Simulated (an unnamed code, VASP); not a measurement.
## Two plane-wave programs on Si4O7

Contents of INCAR:

```
SYSTEM = Si4O7
ALGO = Normal
EDIFF = 1E-6
ENCUT = 520
GGA = PE
ISIF = 2
ISMEAR = 0
LASPH = .TRUE.
LCHARG = .FALSE.
LREAL = .FALSE.
LWAVE = .FALSE.
NBANDS = 40
NELM = 80
PREC = Accurate
SIGMA = 0.05
```

The input KPOINTS:

```
k-points
0
G
  4 4 4
  0 0 0
```

POSCAR

```
Si4O7
1.0
    5.0799801732      0.0000000000      0.0000000000
    0.0000000000      5.0799801732      0.0000000000
    0.0000000000      0.0000000000      7.0914769300
Si O
4 7
Direct
    0.2944292339      0.2944292339      0.0000000000
    0.2055707661      0.7944292339      0.2500000000
    0.7055707661      0.7055707661      0.5000000000
    0.7944292339      0.2055707661      0.7500000000
    0.4053663613      0.7409644515      0.4248320116
    0.7590355485      0.9053663613      0.6748320116
    0.5946336387      0.2590355485      0.9248320116
    0.7409644515      0.4053663613      0.5751679884
    0.8810804769      0.7928185144      0.3360471985
    0.2590355485      0.5946336387      0.0751679884
    0.0946336387      0.2409644515      0.8251679884
```

Input for the unnamed code:

```yaml
crystal:
  lattice:
    - [5.0799801732, 0.0, 0.0]
    - [0.0, 5.0799801732, 0.0]
    - [0.0, 0.0, 7.09147693]
  atoms:
    - { symbol: Si, position: [0.2944292339, 0.2944292339, 0.0] }
    - { symbol: Si, position: [0.2055707661, 0.7944292339, 0.25] }
    - { symbol: Si, position: [0.7055707661, 0.7055707661, 0.5] }
    - { symbol: Si, position: [0.7944292339, 0.2055707661, 0.75] }
    - { symbol: O, position: [0.4053663613, 0.7409644515, 0.4248320116] }
    - { symbol: O, position: [0.7590355485, 0.9053663613, 0.6748320116] }
    - { symbol: O, position: [0.5946336387, 0.2590355485, 0.9248320116] }
    - { symbol: O, position: [0.7409644515, 0.4053663613, 0.5751679884] }
    - { symbol: O, position: [0.8810804769, 0.7928185144, 0.3360471985] }
    - { symbol: O, position: [0.2590355485, 0.5946336387, 0.0751679884] }
    - { symbol: O, position: [0.0946336387, 0.2409644515, 0.8251679884] }
basis:
  ecutwfc: 420
kpoints:
  mp_grid: { grid: [4, 4, 4] }
hamiltonian:
  xc: pbe
  pseudopotentials: { kind: paw, paw: { folder: soft_1 } }
scf:
  occupations: { method: gaussian, width: 0.05 }
output:
  forces: true
  stress: true
  eigenvalues: true
  write_density: true
  write_potential: true
  elf: true
  volumetric_format: npy
```

Change from the starting cell: O vacancy; atom 9 moved 0.000 of the way to it and +0.225 Å across, host rigid.

Alike in both runs: task single point; functional PBE; k mesh 4 × 4 × 4; occupations gaussian, width 0.05 eV; no spin polarisation.

```csv
,VASP,unnamed code
version,VASP 6.6.1,unnamed code
potentials or method,"VASP PAW PBE potentials, release 64 (Si, O)","scalar-relativistic, plane waves, PAW"
plane-wave cutoff (eV),520,420
valence electrons in the cell,58,58
```

|  | VASP | unnamed code | unnamed code less VASP |
| --- | --- | --- | --- |
| gap on the k mesh at the Fermi level (eV) | 2.58 | 2.59 | +0.005 |
| least direct gap on the mesh (eV) | 2.62 | 2.63 | +0.005 |
| pressure (GPa) | -0.1 | -0.1 | -0.05 |
| traceless stress, the component that is largest in VASP (GPa) | 2.63 | 2.57 | -0.061 |
| rms of the force components (eV/Å) | 1.443 | 1.427 | -0.0167 |

Atom by atom the forces differ by 0.021 eV/Å (rms over components). The functional is the same, so the differences come from potentials, cutoffs and numerics.

Cost of the runs:

|  | unnamed code | VASP |
| --- | --- | --- |
| wall time | 5.7 s | not given |
| run on | 4 threads | 1 core |
| processor | Intel Xeon Platinum 8488C (Sapphire Rapids) | Intel Xeon Platinum 8488C (Sapphire Rapids) |
| launch command | `dft run input.yaml --threads 4 --pin off --max-ram 8192MiB --backend cpu --events-out ev --progress --plain --runs-dir out` | `mpirun -np 1 vasp_std > vasp.out` |

Each run was timed once on a host shared with other jobs, which can slow it. A run may also have computed things that aren't shown. The unnamed code was a development build. These times show the scale of the cost.
